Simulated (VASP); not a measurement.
# Si12NO22 (a cell with a defect) in VASP: notebook

Runs on Si12NO22 (a cell with a defect). Level: PBE+D3(BJ). Tasks: single point.

Everything below comes from runs of VASP 6.6.1. Logs are shortened: lines on timing, memory, paths and dates and some standing lists are left out, and cuts for length are marked.

### Step 1. The cell of the first run

The cell holds a defect, 35 atoms: a = 7.278 Å, b = 7.278 Å, c = 9.783 Å, α = 70.36°, β = 70.36°, γ = 71.19°.

### Step 2. Single point, PBE+D3(BJ)

Contents of INCAR:

```
SYSTEM = Si12NO22
ALGO = Normal
EDIFF = 1E-7
ENCUT = 520
GGA = PE
ISIF = 2
ISMEAR = 0
IVDW = 12
LASPH = .True.
LCHARG = .False.
LREAL = Auto
LWAVE = .False.
NBANDS = 116
NELECT = 184.0
NELM = 100
PREC = Accurate
SIGMA = 0.05
```

Contents of KPOINTS:

```
k-points
0
Gamma
  2 2 2
  0 0 0
```

Contents of POSCAR:

```
Si12NO22
1.0
   -2.4457500000      4.2361630000      5.3885000000
    4.8915000000      0.0000000000      5.3885000000
    4.8915000000      8.4723270000      0.0000000000
Si O N
12 22 1
Direct
    0.0775859904      0.5485851147      0.9674324537
    0.4145781701      0.9346954682      0.0266451348
    0.0078833192      0.0172136466      0.2631313658
    0.0767487359      0.5878358423      0.4556510678
    0.4213354767      0.9631102874      0.5149944334
    0.0448828540     -0.0628290357      0.7406393680
    0.6204536085      0.0684683550      0.1849206694
    0.8717462282      0.4451805603      0.3001972047
    0.4605575632      0.5236762681      0.5398129807
    0.6038838689      0.0964006258      0.6978438743
    0.9214961389      0.3929026734      0.7757940825
    0.4995974217      0.4854928632      0.0183228158
    0.3032643030      0.4583177700      0.9900315439
    0.8974321591      0.5134445227      0.1207071083
    0.9065115733      0.2013770785      0.3459590516
    0.2003137603      0.0484406240      0.1195369655
    0.5947522092      0.9893405810      0.0585194242
    0.5603390663      0.3086266941      0.1615072671
    0.2954444698      0.4720641133      0.4937374429
    0.9057374117      0.5463132518      0.6114326901
    1.0345442343      0.1648908589      0.7478202851
    0.5555484446      1.0592679236      0.5560661474
    0.5510439225      0.3436716755      0.6681080799
    0.8447220539      0.9722425930      0.2060254154
    0.4569065102     -0.0106196029      0.3421945998
    0.6511008619      0.5635564639      0.3951796974
    0.0512160717      0.4947830004      0.3361242280
    0.0756369800      0.8221755838      0.3919315702
    0.8354025053      0.9758321611      0.6928841176
    0.4398559573      0.0159176346      0.8462673205
    0.4441293228      0.6936006577      0.0669705968
    0.6909877446      0.4467658046      0.8756329026
    0.0656096569      0.4472070824      0.8458234437
    0.0333837091      0.7921562371      0.9074954457
    0.2743348358     -0.1878215204      0.6253191029
```

Potentials or basis: VASP PAW PBE potentials, release 64 (Si, O, N).

Run with:

```sh
$ cat potpaw_PBE.64/Si/POTCAR potpaw_PBE.64/O/POTCAR potpaw_PBE.64/N/POTCAR > POTCAR
$ mpirun -np 1 vasp_std > vasp.out
```

OUTCAR:

```text
SYSTEM = Si12NO22
   EDIFF = 1E-7
   ENCUT = 520
   GGA = PE
   ISIF = 2
   ISMEAR = 0
   IVDW = 12
   LASPH = .True.
   LREAL = Auto
   NELECT = 184.0
   NELM = 100
   PREC = Accurate
 IVDW          = 12

 ion  position               nearest neighbor table
   1  0.078  0.549  0.967-  13 1.62  34 1.63  33 1.63  14 1.63   6 2.95   8 3.03  11 3.13  12 3.14

   2  0.415  0.935  0.027-  31 1.62  30 1.63  16 1.63  17 1.63   7 3.02  10 3.03   3 3.11
   3  0.008  0.017  0.263-  28 1.62  24 1.63  16 1.63  15 1.64   4 3.04   7 3.04   8 3.06   2 3.11

   4  0.077  0.588  0.456-  28 1.61  27 1.62  20 1.62  19 1.64  11 2.96   9 3.02   8 3.03   3 3.04

   5  0.421  0.963  0.515-  25 1.58  22 1.58  35 1.64   6 2.90   7 3.00   9 3.05  10 3.08
   6  0.045  0.937  0.741-  34 1.61  29 1.65  21 1.66  35 1.83   5 2.90   1 2.95
   7  0.620  0.068  0.185-  24 1.61  17 1.61  18 1.61  25 1.65  12 2.93   5 3.00   2 3.02   3 3.04

   8  0.872  0.445  0.300-  14 1.62  27 1.63  15 1.63  26 1.68   4 3.03   1 3.03   3 3.06   9 3.14

   9  0.461  0.524  0.540-  19 1.60  23 1.62  26 1.64  35 2.35  10 2.98   4 3.02   5 3.05   8 3.14

  10  0.604  0.096  0.698-  30 1.61  29 1.62  23 1.66  22 1.66   9 2.98   2 3.03   5 3.08
  11  0.921  0.393  0.776-  32 1.63  33 1.63  20 1.64  21 1.67   4 2.96   1 3.13
  12  0.500  0.485  0.018-  13 1.63  31 1.63  18 1.63  32 1.63   7 2.93   1 3.14
  13  0.303  0.458  0.990-   1 1.62  12 1.63
  14  0.897  0.513  0.121-   8 1.62   1 1.63
  15  0.907  0.201  0.346-   8 1.63   3 1.64
  16  0.200  0.048  0.120-   3 1.63   2 1.63
  17  0.595  0.989  0.059-   7 1.61   2 1.63
  18  0.560  0.309  0.162-   7 1.61  12 1.63
[... 14 lines left out ...]
  33  0.066  0.447  0.846-  11 1.63   1 1.63
  34  0.033  0.792  0.907-   6 1.61   1 1.63
  35  0.274  0.812  0.625-   5 1.64   6 1.83   9 2.35

  LATTYP: Found a base centered monoclinic cell.
 ALAT       =    11.8351383188
 B/A-ratio  =     0.7158620513
 C/A-ratio  =     0.8266063436
 COS(beta)  =    -0.4133031352

  Lattice vectors:

 A1 = (   2.4457500000,  -4.2361630000,  -5.3885000000)
 A2 = (  -4.8915000000,   0.0000000000,  -5.3885000000)
 A3 = (   4.8915000000,   8.4723270000,   0.0000000000)

Analysis of symmetry for initial positions (statically):
=====================================================================
 Subroutine PRICEL returns:
 Original cell was already a primitive cell.

 Routine SETGRP: Setting up the symmetry group for a
 base centered monoclinic supercell.

 Subroutine GETGRP returns: Found  1 space group operations
 (whereof  1 operations were pure point group operations)
 out of a pool of  4 trial point group operations.

The static configuration has the point symmetry C_1 .

Analysis of symmetry for dynamics (positions and initial velocities):
=====================================================================
 Subroutine PRICEL returns:
 Original cell was already a primitive cell.

 Routine SETGRP: Setting up the symmetry group for a
 base centered monoclinic supercell.

 Subroutine GETGRP returns: Found  1 space group operations
 (whereof  1 operations were pure point group operations)
 out of a pool of  4 trial point group operations.

The dynamic configuration has the point symmetry C_1 .

 Subroutine INISYM returns: Found  1 space group operations
 (whereof  1 operations are pure point group operations),
 and found     1 'primitive' translations

----------------------------------------------------------------------------------------

                                     Primitive cell

  volume of cell :     446.6246

  direct lattice vectors                    reciprocal lattice vectors
    -2.445750000  4.236163000  5.388500000    -0.102218137  0.059015665  0.092790204
     4.891500000  0.000000000  5.388500000     0.102218137 -0.059015665  0.092790199
     4.891500000  8.472327000  0.000000000     0.051109062  0.088523498 -0.046395097

  length of vectors
     7.277547820  7.277547973  9.783000411     0.150137997  0.150137994  0.112254403

  position of ions in fractional coordinates (direct lattice)
     0.077585990  0.548585115  0.967432454
     0.414578170  0.934695468  0.026645135
     0.007883319  0.017213647  0.263131366
     0.076748736  0.587835842  0.455651068
     0.421335477  0.963110287  0.514994433
     0.044882854  0.937170964  0.740639368
[... 27 lines left out ...]
     0.033383709  0.792156237  0.907495446
     0.274334836  0.812178480  0.625319103

  ion indices of the primitive-cell ions
   primitive index   ion index
                 1           1
                 2           2
                 3           3
                 4           4
                 5           5
                 6           6
[... 27 lines left out ...]
                34          34
                35          35

----------------------------------------------------------------------------------------

 KPOINTS: k-points

Automatic generation of k-mesh.
 Grid dimensions read from file:
 generate k-points for:    2    2    2

 Generating k-lattice:

  Cartesian coordinates                     Fractional coordinates (reciprocal lattice)
    -0.051109068  0.029507833  0.046395102     0.500000000  0.000000000  0.000000000
     0.051109068 -0.029507833  0.046395099    -0.000000000  0.500000000  0.000000000
     0.025554531  0.044261749 -0.023197548     0.000000000  0.000000000  0.500000000

  Length of vectors
     0.075068999  0.075068997  0.056127201

  Shift w.r.t. Gamma in fractional coordinates (k-lattice)
     0.000000000  0.000000000  0.000000000

 Subroutine IBZKPT returns following result:
 ===========================================

 Found      8 irreducible k-points:

 Following reciprocal coordinates:
            Coordinates               Weight
  0.000000  0.000000  0.000000      1.000000
  0.500000  0.000000 -0.000000      1.000000
  0.000000  0.500000  0.000000      1.000000
  0.500000  0.500000  0.000000      1.000000
  0.000000 -0.000000  0.500000      1.000000
  0.500000  0.000000  0.500000      1.000000
 -0.000000  0.500000  0.500000      1.000000
  0.500000  0.500000  0.500000      1.000000
   k-points           NKPTS =      8   k-points in BZ     NKDIM =      8   number of bands    NBANDS=    116
   number of dos      NEDOS =    301   number of ions     NIONS =     35
   total plane-waves  NPLWV = 233280
   dimension x,y,z NGX =    54 NGY =   54 NGZ =   80
   dimension x,y,z NGXF=   108 NGYF=  108 NGZF=  160
   ions per type =              12  22   1
   NGX,Y,Z   is equivalent  to a cutoff of  12.34, 12.34, 13.59 a.u.
   NGXF,Y,Z  is equivalent  to a cutoff of  24.67, 24.67, 27.19 a.u.
 SYSTEM =  Si12NO22
   PREC   = accura    normal or accurate (medium, high low for compatibility)
   ISTART =      0    job   : 0-new  1-cont  2-samecut
   ICHARG =      2    charge: 1-file 2-atom 10-const
   ISPIN  =      1    spin polarized calculation?
   LNONCOLLINEAR =      F non collinear calculations
   LSORBIT =      F    spin-orbit coupling
   LASPH  =      T    aspherical Exc in radial PAW
   ENCUT  =  520.0 eV  38.22 Ry    6.18 a.u.  13.53 13.53 18.19*2*pi/ulx,y,z
   NELM   =    100;   NELMIN=  2; NELMDL= -5     # of ELM steps
   EDIFF  = 0.1E-06   stopping-criterion for ELM
   LREAL  =      T    real-space projection
   EDIFFG = 0.1E-05   stopping-criterion for IOM
   NSW    =      0    number of steps for IOM
   IBRION =     -1    ionic relax: 0-MD 1-quasi-New 2-CG
   NFREE  =      0    steps in history (QN), initial steepest desc. (CG)
   ISIF   =      2    stress and relaxation
   ISYM   =      2    0-nonsym 1-usesym 2-fastsym
   POTIM  = 0.5000    time-step for ionic-motion
   TEBEG  =    0.0;   TEEND  =   0.0 temperature during run
   PSTRESS=    0.0 pullay stress
   NELECT =     184.0000    total number of electrons
   NUPDOWN=      -1.0000    fix difference up-down
   EMIN   =  10.00;   EMAX   =-10.00  energy-range for DOS
   EFERMI =   0.00;   METHOD = LEGACY
   ISMEAR =     0;   SIGMA  =   0.05  broadening in eV -4-tet -1-fermi 0-gaus
   EFERMI_NEDOS =   21; number of points for ismear=-14 and -15
   IALGO  =     38    algorithm
   IMIX   =      4    mixing-type and parameters
     AMIX     =   0.40;   BMIX     =  1.00
     AMIX_MAG =   1.60;   BMIX_MAG =  1.00
  volume/ion in A,a.u.               =      12.76        86.11
  Fermi-wavevector in a.u.,A,eV,Ry     =   1.218148  2.301965 20.189460  1.483883
  Thomas-Fermi vector in A             =   2.353444
   LORBIT       =      0    0 simple, 1 ext, 2 COOP (PROOUT), +10 PAW based schemes
   GGA     = PE    functional components
   LHFCALC =     F    Hartree Fock is set to
   AEXX    =    0.0000 exact exchange contribution
   IVDW    =    12    specifies the selected vdW correction
   LEPSILON=     F    determine dielectric tensor
   LRPA    =     F    only Hartree local field effects (RPA)
 non-spin polarized calculation
 Gauss-broadening in eV      SIGMA  =   0.05
  energy-cutoff  :      520.00
  volume of cell :      446.62
 maximum number of plane-waves:     12064
   NGX = 27   NGY = 27   NGZ = 37

 number of electron     184.0000001 magnetization

 Free energy of the ion-electron system (eV)
  ---------------------------------------------------
  ext. energy  EPLUGINS =         0.00000000
  ---------------------------------------------------
  free energy    TOTEN  =      -275.33451459 eV

  energy without entropy =     -275.33451459  energy(sigma->0) =     -275.33451459

 E-fermi :   2.0142     XC(G=0):  -9.1981

 val. band max:        1.7158396075   @ k =   0.0000   0.5000   0.0000
 cond. band min:       4.7108982154   @ k =   0.0000   0.0000   0.0000
 fundamental gap:      2.9950586079
 Fermi energy:         2.0142082285

 k-point     1 :       0.0000    0.0000    0.0000
  band No.  band energies     occupation
      1     -18.2051      2.00000
      2     -17.7865      2.00000
      3     -17.6840      2.00000
      4     -17.4139      2.00000
      5     -17.2217      2.00000
      6     -17.1514      2.00000
[... 96 lines left out ...]
    103      10.2279      0.00000
    104      10.4118      0.00000

 k-point     2 :       0.5000    0.0000   -0.0000
  band No.  band energies     occupation
      1     -18.1011      2.00000
      2     -17.8103      2.00000
      3     -17.6532      2.00000
      4     -17.4850      2.00000
      5     -17.3621      2.00000
      6     -17.1978      2.00000
[... 634 lines left out ...]
 k-point     8 :       0.5000    0.5000    0.5000
  band No.  band energies     occupation
      1     -18.0455      2.00000
      2     -17.7967      2.00000
      3     -17.6595      2.00000
      4     -17.4892      2.00000
      5     -17.3469      2.00000
      6     -17.1875      2.00000
[... 96 lines left out ...]
    103      10.0266      0.00000
    104      10.1084      0.00000
 [bands above 104 left out]

------------------------ aborting loop because EDIFF is reached ----------------------------------------

 Edisp (eV)   -5.11444

 E8    (eV) :    -1.7461

  FORCE on cell =-STRESS in cart. coord.  units (eV):
  Direction    XX          YY          ZZ          XY          YZ          ZX
  --------------------------------------------------------------------------------------
  -------------------------------------------------------------------------------------
  Total     -35.98568    -1.84808    -0.25683     2.39945    -5.71053     0.14146
  in kB    -129.09150    -6.62961    -0.92133     8.60757   -20.48539     0.50747
  external pressure =      -45.55 kB  Pullay stress =        0.00 kB

 VOLUME and BASIS-vectors are now :
 -----------------------------------------------------------------------------
  energy-cutoff  :      520.00
  volume of cell :      446.62
      direct lattice vectors                 reciprocal lattice vectors
    -2.445750000  4.236163000  5.388500000    -0.102218137  0.059015665  0.092790204
     4.891500000  0.000000000  5.388500000     0.102218137 -0.059015665  0.092790199
     4.891500000  8.472327000  0.000000000     0.051109062  0.088523498 -0.046395097

 POSITION                                       TOTAL-FORCE (eV/Angst)
 -----------------------------------------------------------------------------------
      7.22584      8.52507      3.37412         0.005326      0.008436     -0.025142
      3.68844      1.98197      7.27056        -0.017362     -0.010345     -0.001642
      1.35203      2.26273      0.13524         0.007223      0.004437      0.024416
      4.91651      4.18554      3.58111        -0.000141      0.030847      0.024492
      6.19967      6.14805      7.46009        -0.030759      0.013492     -0.035000
      8.09724      6.46507      5.29180         0.058424     -0.031807     -0.011397
[... 27 lines left out ...]
      8.23220      7.83002      4.44842        -0.010011     -0.027909     -0.019263
      6.36057      6.46004      5.85468        -0.115907      0.043553     -0.021547
 -----------------------------------------------------------------------------------
    total drift:                               -0.004191     -0.007915     -0.011392

  FREE ENERGIE OF THE ION-ELECTRON SYSTEM (eV)
  ---------------------------------------------------
  free  energy   TOTEN  =      -280.4489534162 eV

  energy  without entropy=     -280.4489534162  energy(sigma->0) =     -280.44895342
```

Wall time 18 min (1 thread of Intel Xeon (Emerald Rapids), shared host); peak memory 0.65 GiB.

Results:

- Free energy: -280.4490 eV
- Largest force: 0.165 eV/Å
- Dispersion energy per atom: -0.146 eV

Forces in eV/Å, atoms in the order of the input:
```
Si   0.005  0.008 -0.025
Si  -0.017 -0.010 -0.002
Si   0.007  0.004  0.024
Si   0.000  0.031  0.024
Si  -0.031  0.013 -0.035
Si   0.058 -0.032 -0.011
Si  -0.012  0.011 -0.036
Si   0.046 -0.008  0.003
Si   0.135  0.014  0.093
Si  -0.034 -0.083  0.024
Si  -0.023  0.022 -0.025
Si   0.003  0.012 -0.009
O    0.037  0.001  0.006
O    0.028 -0.009  0.035
O   -0.027 -0.017  0.021
O   -0.044 -0.002 -0.028
O    0.005 -0.021  0.019
O    0.046  0.023 -0.041
O    0.049 -0.028 -0.024
O    0.054  0.024  0.010
O   -0.023 -0.032  0.049
O    0.006  0.006 -0.014
O   -0.022  0.024  0.001
O    0.020 -0.006  0.014
O   -0.041 -0.027 -0.007
O   -0.041 -0.008  0.053
O    0.041  0.033 -0.011
O    0.026 -0.006 -0.004
O    0.004 -0.032  0.029
O   -0.015 -0.006 -0.002
O   -0.058 -0.018  0.055
O   -0.072  0.067 -0.105
O    0.015  0.036 -0.041
O   -0.010 -0.028 -0.019
N   -0.116  0.044 -0.022
```

Caveat: the k points lie up to 0.47 Å⁻¹ apart; the cell carries a net charge on a neutralising background, which shifts energy and pressure; the cell is charged against a uniform background, so pressure and absolute levels hang on convention.

(Continued in part 2 of 2.)
